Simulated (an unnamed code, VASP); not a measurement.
One calculation of MoS2, two programs

INCAR

```
SYSTEM = MoS2
ALGO = Normal
EDIFF = 1E-8
ENCUT = 520
GGA = PE
ISIF = 2
ISMEAR = -1
LASPH = .TRUE.
LCHARG = .FALSE.
LEFG = .TRUE.
LREAL = .FALSE.
LWAVE = .FALSE.
NBANDS = 20
NELM = 100
PREC = Accurate
SIGMA = 0.05
```

Contents of KPOINTS:

```
k-points
0
G
  13 13 13
  0 0 0
```

The input POSCAR:

```
MoS2
1.0
    1.5919741743      0.9191267181      6.1638830361
   -1.5919741743      0.9191267181      6.1638830361
    0.0000000000     -1.8382534361      6.1638830361
Mo S
1 2
Direct
    0.0000000000      0.0000000000      0.0000000000
    0.7484000000      0.7484000000      0.7484000000
    0.5849000000      0.5849000000      0.5849000000
```

Input for the unnamed code:

```yaml
crystal:
  lattice:
    - [1.5919741743, 0.9191267181, 6.1638830361]
    - [-1.5919741743, 0.9191267181, 6.1638830361]
    - [0.0, -1.8382534361, 6.1638830361]
  atoms:
    - { symbol: Mo, position: [0.0, 0.0, 0.0] }
    - { symbol: S, position: [0.7484, 0.7484, 0.7484] }
    - { symbol: S, position: [0.5849, 0.5849, 0.5849] }
kpoints:
  mp_grid: { grid: [13, 13, 13] }
scf:
  occupations: { method: fermi_dirac, width: 0.05 }
hamiltonian:
  xc: pbe
  pseudopotentials: { kind: all_electron, datasets: crystal }
output:
  forces: true
  stress: true
  eigenvalues: true
  efg: { contact_densities: true }
```

Change from the starting cell: volume scaled by 1.02, crystal datasets.

Alike in both runs: task electric field gradients; functional PBE; k mesh 13 × 13 × 13; occupations fermi-dirac, width 0.05 eV; no spin polarisation.

|  | VASP | unnamed code |
| --- | --- | --- |
| version | VASP 6.6.1 | unnamed code |
| potentials or method | VASP PAW PBE potentials, release 64 (Mo_sv, S), cutoff 520 eV | all-electron PAW with datasets made for the crystal, scalar-relativistic |

```csv
,VASP,unnamed code,unnamed code less VASP
pressure (GPa),5.8,5.9,+0.17
"traceless stress, the component that is largest in VASP (GPa)",4.34,4.38,+0.040
rms of the force components (eV/Å),0.429,0.437,+0.0083
size of Vzz on the site where it differs most (V/Å²),91.1,88.8,-2.34
```

Atom by atom the forces differ by 0.008 eV/Å (rms over components). The unnamed code ran all-electron here, and VASP with PAW potentials.

How long it took:

- unnamed code: 64 s of wall time on 1 thread of an Intel Xeon Platinum 8488C (Sapphire Rapids), started by `dft run input.yaml --threads 1 --pin off --max-ram 4096MiB --backend cpu --events-out ev --progress --plain --runs-dir out`.

Each run was timed once on a shared host, so it is rough. A time includes anything else that the run computed. The unnamed code was a development build. These times show the scale of the cost.
